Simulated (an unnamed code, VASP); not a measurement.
Zr: VASP beside the unnamed code

The input INCAR:

```
SYSTEM = Zr
  ALGO = Fast
  EDIFF = 1E-7
  EDIFFG = -0.01
  ENCUT = 600
  GGA = PS
  IBRION = 2
  ISIF = 3
  ISMEAR = 0
  LASPH = .True.
  LCHARG = .False.
  LREAL = .False.
  LWAVE = .False.
  NELM = 80
  NSW = 100
  PREC = Accurate
  SIGMA = 0.1
```

KPOINTS

```
k-points
0
Gamma
  12 12 20
  0 0 0
```

The input POSCAR:

```
Zr
1.0
    5.0403302035      0.0000000000      0.0000000000
   -2.5201651018      4.3650539997      0.0000000000
    0.0000000000      0.0000000000      2.7122311119
Zr
2
Direct
    0.3333333333      0.6666666667      0.0000000000
    0.6666666667      0.3333333333      0.0000000000
```

Input for the unnamed code:

```yaml
crystal:
  lattice:
    - [5.0403302035, 0.0, 0.0]
    - [-2.5201651018, 4.3650539997, 0.0]
    - [0.0, 0.0, 2.7122311119]
  atoms:
    - { symbol: Zr, position: [0.3333333333, 0.6666666667, 0.0] }
    - { symbol: Zr, position: [0.6666666667, 0.3333333333, 0.0] }
basis:
  ecutwfc: 420
kpoints:
  mp_grid: { grid: [12, 12, 20] }
hamiltonian:
  xc: pbesol
scf:
  occupations: { method: gaussian, width: 0.1 }
output:
  forces: true
  stress: true
  eigenvalues: true
relax:
  adjacent_minimum: "off"
  f_tol: 0.01
  max_steps: 80
  cell: { stress_tol: 0.05 }
```

Alike in both runs: task relaxation of cell and atoms; functional PBEsol; k mesh 12 × 12 × 20; occupations gaussian, width 0.1 eV; no spin polarisation.

|  | VASP | unnamed code |
| --- | --- | --- |
| version | VASP 6.6.1 | unnamed code |
| potentials or method | VASP PAW PBE potentials, release 64 (Zr_sv) | scalar-relativistic, plane waves, PAW |
| plane-wave cutoff (eV) | 600 | 420 |
| valence electrons in the cell | 24 | 24 |

The unnamed code gave:

* gap on the k mesh at the Fermi level, each at its own relaxed structure (eV): none
* relaxed volume (Å³/atom): 30.08
* relaxed length of the cell vector where the two differ most in proportion (Å): 2.707

**Question.** Which values does VASP return?

**Answer.** gap on the k mesh at the Fermi level, each at its own relaxed structure (eV): none; relaxed volume (Å³/atom): 30.11; relaxed length of the cell vector where the two differ most in proportion (Å): 2.710.

VASP's potentials were made for PBE, not for PBEsol. A gap of «none» marks a metal or a gap that the smearing closes.
